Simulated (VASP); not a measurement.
# CsI (Fm-3m) in VASP: notebook

The runs below take CsI through electric field gradients, with PBE.

All numbers are computed with VASP 6.6.1; they aren't measurements. Logs are shortened: lines on timing, memory, paths and dates and some standing lists are left out, and cuts for length are marked.

### Step 1. The cell of the first run

It takes space group Fm-3m (No. 225, cubic). Conventional cell: a = 7.745 Å, b = 7.745 Å, c = 7.745 Å, α = 90.00°, β = 90.00°, γ = 90.00°. Within 5.1 Å of Cs (site symmetry m-3m) lie 6 I at 3.87 Å. I (site symmetry m-3m) has 6 Cs at 3.87 Å within 5.1 Å.

### Step 2. Electric field gradients, PBE (58.06 Å³/atom)

INCAR reads:

```
ALGO = Normal
EDIFF = 1E-8
ENCUT = 400
GGA = PE
GGA_COMPAT = F
ISIF = 2
ISMEAR = -1
LASPH = T
LCHARG = F
LEFG = T
LREAL = F
LWAVE = F
NBANDS = 15
NELM = 120
PREC = Accurate
SIGMA = 0.03
```

KPOINTS reads:

```
k-points
0
Gamma
  6 6 6
```

POSCAR reads:

```
CsI
1.0
    0.0000000000      3.8722638916      3.8722638916
    3.8722638916      0.0000000000      3.8722638916
    3.8722638916      3.8722638916      0.0000000000
Cs I
1 1
Direct
    0.0000000000      0.0000000000      0.0000000000
    0.5000000000      0.5000000000      0.5000000000
```

Potentials or basis: VASP PAW PBE potentials, release 64 (Cs_sv, I).

Launch:

```console
$ cat potpaw_PBE.64/Cs_sv/POTCAR potpaw_PBE.64/I/POTCAR > POTCAR
$ mpirun -np 1 vasp_std > vasp.out
```

OUTCAR:

```text
EDIFF = 1E-8
   ENCUT = 400
   GGA = PE
   ISIF = 2
   ISMEAR = -1
   LASPH = T
   LREAL = F
   NELM = 120
   PREC = Accurate

 ion  position               nearest neighbor table
   1  0.000  0.000  0.000-
   2  0.500  0.500  0.500-

  LATTYP: Found a face centered cubic cell.
 ALAT       =     7.7445277832

  Lattice vectors:

 A1 = (   0.0000000000,   3.8722638916,   3.8722638916)
 A2 = (   3.8722638916,   0.0000000000,   3.8722638916)
 A3 = (   3.8722638916,   3.8722638916,   0.0000000000)

Analysis of symmetry for initial positions (statically):
=====================================================================
 Subroutine PRICEL returns:
 Original cell was already a primitive cell.

 Routine SETGRP: Setting up the symmetry group for a
 face centered cubic supercell.

 Subroutine GETGRP returns: Found 48 space group operations
 (whereof 48 operations were pure point group operations)
 out of a pool of 48 trial point group operations.

The static configuration has the point symmetry O_h .

Analysis of symmetry for dynamics (positions and initial velocities):
=====================================================================
 Subroutine PRICEL returns:
 Original cell was already a primitive cell.

 Routine SETGRP: Setting up the symmetry group for a
 face centered cubic supercell.

 Subroutine GETGRP returns: Found 48 space group operations
 (whereof 48 operations were pure point group operations)
 out of a pool of 48 trial point group operations.

The dynamic configuration has the point symmetry O_h .

 Subroutine INISYM returns: Found 48 space group operations
 (whereof 48 operations are pure point group operations),
 and found     1 'primitive' translations

----------------------------------------------------------------------------------------

                                     Primitive cell

  volume of cell :     116.1248

  direct lattice vectors                    reciprocal lattice vectors
     0.000000000  3.872263892  3.872263892    -0.129123431  0.129123431  0.129123431
     3.872263892  0.000000000  3.872263892     0.129123431 -0.129123431  0.129123431
     3.872263892  3.872263892  0.000000000     0.129123431  0.129123431 -0.129123431

  length of vectors
     5.476208113  5.476208113  5.476208113     0.223648343  0.223648343  0.223648343

  position of ions in fractional coordinates (direct lattice)
     0.000000000  0.000000000  0.000000000
     0.500000000  0.500000000  0.500000000

  ion indices of the primitive-cell ions
   primitive index   ion index
                 1           1
                 2           2

----------------------------------------------------------------------------------------

 KPOINTS: k-points

Automatic generation of k-mesh.
 Grid dimensions read from file:
 generate k-points for:    6    6    6

 Generating k-lattice:

  Cartesian coordinates                     Fractional coordinates (reciprocal lattice)
    -0.021520572  0.021520572  0.021520572     0.166666667  0.000000000  0.000000000
     0.021520572 -0.021520572  0.021520572     0.000000000  0.166666667  0.000000000
     0.021520572  0.021520572 -0.021520572     0.000000000  0.000000000  0.166666667

  Length of vectors
     0.037274724  0.037274724  0.037274724

  Shift w.r.t. Gamma in fractional coordinates (k-lattice)
     0.000000000  0.000000000  0.000000000

 Subroutine IBZKPT returns following result:
 ===========================================

 Found     16 irreducible k-points:

 Following reciprocal coordinates:
            Coordinates               Weight
  0.000000  0.000000  0.000000      1.000000
  0.166667  0.000000  0.000000      8.000000
  0.333333  0.000000  0.000000      8.000000
  0.500000  0.000000  0.000000      4.000000
  0.166667  0.166667  0.000000      6.000000
  0.333333  0.166667  0.000000     24.000000
[... 8 lines left out ...]
 -0.333333  0.333333  0.166667     24.000000
 -0.333333  0.500000  0.166667     12.000000
   k-points           NKPTS =     16   k-points in BZ     NKDIM =     16   number of bands    NBANDS=     15
   number of dos      NEDOS =    301   number of ions     NIONS =      2
   total plane-waves  NPLWV =  46656
   dimension x,y,z NGX =    36 NGY =   36 NGZ =   36
   dimension x,y,z NGXF=    72 NGYF=   72 NGZF=   72
   ions per type =               1   1
   NGX,Y,Z   is equivalent  to a cutoff of  10.93, 10.93, 10.93 a.u.
   NGXF,Y,Z  is equivalent  to a cutoff of  21.86, 21.86, 21.86 a.u.
 SYSTEM =  unknown system
   PREC   = accura    normal or accurate (medium, high low for compatibility)
   ISTART =      0    job   : 0-new  1-cont  2-samecut
   ICHARG =      2    charge: 1-file 2-atom 10-const
   ISPIN  =      1    spin polarized calculation?
   LNONCOLLINEAR =      F non collinear calculations
   LSORBIT =      F    spin-orbit coupling
   LASPH  =      T    aspherical Exc in radial PAW
   ENCUT  =  400.0 eV  29.40 Ry    5.42 a.u.   8.93  8.93  8.93*2*pi/ulx,y,z
   NELM   =    120;   NELMIN=  2; NELMDL= -5     # of ELM steps
   EDIFF  = 0.1E-07   stopping-criterion for ELM
   LREAL  =      F    real-space projection
   EDIFFG = 0.1E-06   stopping-criterion for IOM
   NSW    =      0    number of steps for IOM
   IBRION =     -1    ionic relax: 0-MD 1-quasi-New 2-CG
   NFREE  =      0    steps in history (QN), initial steepest desc. (CG)
   ISIF   =      2    stress and relaxation
   ISYM   =      2    0-nonsym 1-usesym 2-fastsym
   POTIM  = 0.5000    time-step for ionic-motion
   TEBEG  =    0.0;   TEEND  =   0.0 temperature during run
   PSTRESS=    0.0 pullay stress
   NELECT =      16.0000    total number of electrons
   NUPDOWN=      -1.0000    fix difference up-down
   EMIN   =  10.00;   EMAX   =-10.00  energy-range for DOS
   EFERMI =   0.00;   METHOD = LEGACY
   ISMEAR =    -1;   SIGMA  =   0.03  broadening in eV -4-tet -1-fermi 0-gaus
   EFERMI_NEDOS =   21; number of points for ismear=-14 and -15
   IALGO  =     38    algorithm
   IMIX   =      4    mixing-type and parameters
     AMIX     =   0.40;   BMIX     =  1.00
     AMIX_MAG =   1.60;   BMIX_MAG =  1.00
  volume/ion in A,a.u.               =      58.06       391.82
  Fermi-wavevector in a.u.,A,eV,Ry     =   0.845551  1.597860  9.727577  0.714957
  Thomas-Fermi vector in A             =   1.960757
   LORBIT       =      0    0 simple, 1 ext, 2 COOP (PROOUT), +10 PAW based schemes
   GGA     = PE    functional components
   LHFCALC =     F    Hartree Fock is set to
   AEXX    =    0.0000 exact exchange contribution
   IVDW    =     0    specifies the selected vdW correction
   LEPSILON=     F    determine dielectric tensor
   LRPA    =     F    only Hartree local field effects (RPA)
 non-spin polarized calculation
  energy-cutoff  :      400.00
  volume of cell :      116.12
 maximum number of plane-waves:      2126
   NGX = 17   NGY = 17   NGZ = 17

 number of electron      15.9999995 magnetization

 Free energy of the ion-electron system (eV)
  ---------------------------------------------------
  ext. energy  EPLUGINS =         0.00000000
  ---------------------------------------------------
  free energy    TOTEN  =        -5.50080733 eV

  energy without entropy =       -5.50080733  energy(sigma->0) =       -5.50080733

 E-fermi :   0.0671     XC(G=0):  -6.8222

 val. band max:       -0.6409860168   @ k =   0.0000   0.0000   0.0000
 cond. band min:       3.3073397754   @ k =   0.0000   0.0000   0.0000
 fundamental gap:      3.9483257922
 Fermi energy:         0.0670838389

 k-point     1 :       0.0000    0.0000    0.0000
  band No.  band energies     occupation
      1     -20.5518      2.00000
      2     -10.8502      2.00000
      3      -7.3535      2.00000
      4      -7.3535      2.00000
      5      -7.3535      2.00000
      6      -0.6410      2.00000
      7      -0.6410      2.00000
      8      -0.6410      2.00000
      9       3.3073      0.00000
     10       5.0239      0.00000
     11       5.0239      0.00000
     12       5.0239      0.00000
     13       5.5881      0.00000
     14       5.5881      0.00000
     15       8.2159      0.00000
[... 253 lines left out ...]
 k-point    16 :      -0.3333    0.5000    0.1667
  band No.  band energies     occupation
      1     -20.5409      2.00000
      2     -10.8357      2.00000
      3      -7.5025      2.00000
      4      -7.4501      2.00000
      5      -7.3554      2.00000
      6      -1.0011      2.00000
      7      -0.9046      2.00000
      8      -0.8086      2.00000
      9       4.4080      0.00000
     10       5.8483      0.00000
     11       5.8944      0.00000
     12       6.4593      0.00000
     13       7.2037      0.00000
     14       7.7695      0.00000
     15       8.6052      0.00000

------------------------ aborting loop because EDIFF is reached ----------------------------------------

  FORCE on cell =-STRESS in cart. coord.  units (eV):
  Direction    XX          YY          ZZ          XY          YZ          ZX
  --------------------------------------------------------------------------------------
  -------------------------------------------------------------------------------------
  Total        0.2949697      0.2949697      0.2949697     -0.0000000      0.0000000     -0.0000000
  in kB        4.0697066      4.0697066      4.0697066     -0.0000000      0.0000000     -0.0000000
  external PRESSURE =       4.0697066 kB  Pullay stress =       0.0000000 kB

 VOLUME and BASIS-vectors are now :
 -----------------------------------------------------------------------------
  energy-cutoff  :      400.00
  volume of cell :      116.12
      direct lattice vectors                 reciprocal lattice vectors
     0.000000000  3.872263892  3.872263892    -0.129123431  0.129123431  0.129123431
     3.872263892  0.000000000  3.872263892     0.129123431 -0.129123431  0.129123431
     3.872263892  3.872263892  0.000000000     0.129123431  0.129123431 -0.129123431

 POSITION                                       TOTAL-FORCE (eV/Angst)
 -----------------------------------------------------------------------------------
      0.00000      0.00000      0.00000         0.000000      0.000000     -0.000000
      3.87226      3.87226      3.87226        -0.000000     -0.000000      0.000000
 -----------------------------------------------------------------------------------
    total drift:                                0.000000      0.000000      0.000000

  FREE ENERGIE OF THE ION-ELECTRON SYSTEM (eV)
  ---------------------------------------------------
  free  energy   TOTEN  =        -5.5008073341 eV

  energy  without entropy=       -5.5008073341  energy(sigma->0) =       -5.50080733

 Electric field gradients (V/A^2)
---------------------------------------------------------------------
 ion       V_xx      V_yy      V_zz      V_xy      V_xz      V_yz
---------------------------------------------------------------------
   1      -0.000    -0.000    -0.000    -0.001    -0.001    -0.001
   2      -0.000     0.000    -0.000     0.001     0.001     0.001
---------------------------------------------------------------------

 Electric field gradients after diagonalization (V/A^2)
 (convention: |V_zz| > |V_xx| > |V_yy|)
----------------------------------------------------------------------
 ion       V_xx      V_yy      V_zz     asymmetry (V_yy - V_xx)/ V_zz
----------------------------------------------------------------------
   1       0.001     0.001    -0.001       0.000
   2      -0.001    -0.001     0.001       0.000
----------------------------------------------------------------------

           NMR quadrupolar parameters

 Cq : quadrupolar parameter    Cq=e*Q*V_zz/h
 eta: asymmetry parameters     (V_yy - V_xx)/ V_zz
 Q  : nuclear electric quadrupole moment in mb (millibarn)
----------------------------------------------------------------------
 ion       Cq(MHz)       eta       Q (mb)
----------------------------------------------------------------------
   1      -0.000       0.000       1.000
   2       0.000       0.000       1.000
----------------------------------------------------------------------
```

Wall time 20 s (1 thread of AMD EPYC 7R43 (Zen 3), shared host); peak memory 0.17 GiB.

What came out:

```
Free energy                             : -5.5008 eV
Pressure                                : 0.4 GPa
Band gap on the k mesh                  : 3.95 eV
Largest electric field gradient by atom : under 0.05 V/Å² on every atom
```

Caveat: spin-orbit coupling is left out, which moves the levels of the heavy elements.

### Step 3. Electric field gradients, PBE

This run uses another cell than the first one, of 59.55 Å³/atom.

INCAR reads:

```
PREC = Accurate
ENCUT = 400
EDIFF = 1E-8
ISMEAR = -1
SIGMA = 0.03
LREAL = F
LASPH = T
NELM = 120
ALGO = Normal
ISIF = 2
LWAVE = F
LCHARG = F
GGA = PE
LEFG = T
NBANDS = 15
GGA_COMPAT = F
```

KPOINTS reads:

```
Automatic mesh
0
Gamma
  6 6 6
```

POSCAR reads:

```
CsI
1.0
    0.0000000000      3.9050812520      3.9050812520
    3.9050812520      0.0000000000      3.9050812520
    3.9050812520      3.9050812520      0.0000000000
Cs I
1 1
Direct
    0.0000000000      0.0000000000      0.0000000000
    0.5000000000      0.5000000000      0.5000000000
```

Potentials or basis: VASP PAW PBE potentials, release 64 (Cs_sv, I).

Launch:

```console
$ cat potpaw_PBE.64/Cs_sv/POTCAR potpaw_PBE.64/I/POTCAR > POTCAR
$ mpirun -np 1 vasp_std > vasp.out
```

OUTCAR:

```text
PREC = Accurate
   ENCUT = 400
   EDIFF = 1E-8
   ISMEAR = -1
   LREAL = F
   LASPH = T
   NELM = 120
   ISIF = 2
   GGA = PE

 ion  position               nearest neighbor table
   1  0.000  0.000  0.000-
   2  0.500  0.500  0.500-

  LATTYP: Found a face centered cubic cell.
 ALAT       =     7.8101625040

  Lattice vectors:

 A1 = (   0.0000000000,   3.9050812520,   3.9050812520)
 A2 = (   3.9050812520,   0.0000000000,   3.9050812520)
 A3 = (   3.9050812520,   3.9050812520,   0.0000000000)

Analysis of symmetry for initial positions (statically):
=====================================================================
 Subroutine PRICEL returns:
 Original cell was already a primitive cell.

 Routine SETGRP: Setting up the symmetry group for a
 face centered cubic supercell.

 Subroutine GETGRP returns: Found 48 space group operations
 (whereof 48 operations were pure point group operations)
[... 462 lines left out ...]
  volume of cell :      119.10
      direct lattice vectors                 reciprocal lattice vectors
     0.000000000  3.905081252  3.905081252    -0.128038309  0.128038309  0.128038309
     3.905081252  0.000000000  3.905081252     0.128038309 -0.128038309  0.128038309
     3.905081252  3.905081252  0.000000000     0.128038309  0.128038309 -0.128038309

 POSITION                                       TOTAL-FORCE (eV/Angst)
 -----------------------------------------------------------------------------------
      0.00000      0.00000      0.00000         0.000000      0.000000      0.000000
      3.90508      3.90508      3.90508        -0.000000     -0.000000     -0.000000
 -----------------------------------------------------------------------------------
    total drift:                                0.000000      0.000000      0.000000

  FREE ENERGIE OF THE ION-ELECTRON SYSTEM (eV)
  ---------------------------------------------------
  free  energy   TOTEN  =        -5.5062769739 eV

  energy  without entropy=       -5.5062769739  energy(sigma->0) =       -5.50627697

 Electric field gradients (V/A^2)
---------------------------------------------------------------------
 ion       V_xx      V_yy      V_zz      V_xy      V_xz      V_yz
---------------------------------------------------------------------
   1       0.000    -0.000    -0.000    -0.001    -0.001    -0.001
   2       0.000    -0.000     0.000     0.000     0.000     0.000
---------------------------------------------------------------------

 Electric field gradients after diagonalization (V/A^2)
 (convention: |V_zz| > |V_xx| > |V_yy|)
----------------------------------------------------------------------
 ion       V_xx      V_yy      V_zz     asymmetry (V_yy - V_xx)/ V_zz
----------------------------------------------------------------------
   1       0.001     0.001    -0.002       0.000
   2      -0.000    -0.000     0.001       0.000
----------------------------------------------------------------------

           NMR quadrupolar parameters

 Cq : quadrupolar parameter    Cq=e*Q*V_zz/h
 eta: asymmetry parameters     (V_yy - V_xx)/ V_zz
 Q  : nuclear electric quadrupole moment in mb (millibarn)
----------------------------------------------------------------------
 ion       Cq(MHz)       eta       Q (mb)
----------------------------------------------------------------------
   1      -0.000       0.000       1.000
   2       0.000       0.000       1.000
----------------------------------------------------------------------
```

stdout:

```text
POSCAR found type information on POSCAR CsI
 POSCAR found :  2 types and       2 ions
 scaLAPACK will be used
 LDA part: xc-table for (Slater+PW92), standard interpolation
 POSCAR, INCAR and KPOINTS ok, starting setup
 FFT: planning ... GRIDC
 FFT: planning ... GRID_SOFT
 FFT: planning ... GRID
 WAVECAR not read
 entering main loop
ion   1

ion   2
```

It took 20 s on 1 thread of AMD EPYC 7R43 (Zen 3), shared host; peak memory 0.18 GiB.

What came out:

```yaml
Free_energy: -5.5063 eV
Pressure: 0.2 GPa
Band_gap_on_the_k_mesh: 3.90 eV
Largest_electric_field_gradient_by_atom: under 0.05 V/Å² on every atom
```

Levels at points of the mesh, in eV from the valence-band top:
| k point | band 5 | band 6 | band 7 | band 8 | band 9 | band 10 | band 11 | band 12 |
| --- | --- | --- | --- | --- | --- | --- | --- | --- |
| (0.00, 0.00, 0.00) | -6.76 | 0.00 | 0.00 | 0.00 | 3.90 | 5.67 | 5.67 | 5.67 |
| (0.50, 0.00, 0.00) | -6.72 | -0.77 | -0.33 | -0.33 | 5.86 | 6.34 | 7.35 | 7.35 |
| (0.50, 0.50, 0.00) | -6.82 | -0.29 | -0.10 | -0.10 | 4.48 | 5.87 | 6.98 | 7.34 |

Caveat: spin-orbit coupling is left out, which moves the levels of the heavy elements.

(Continued in part 2 of 2.)
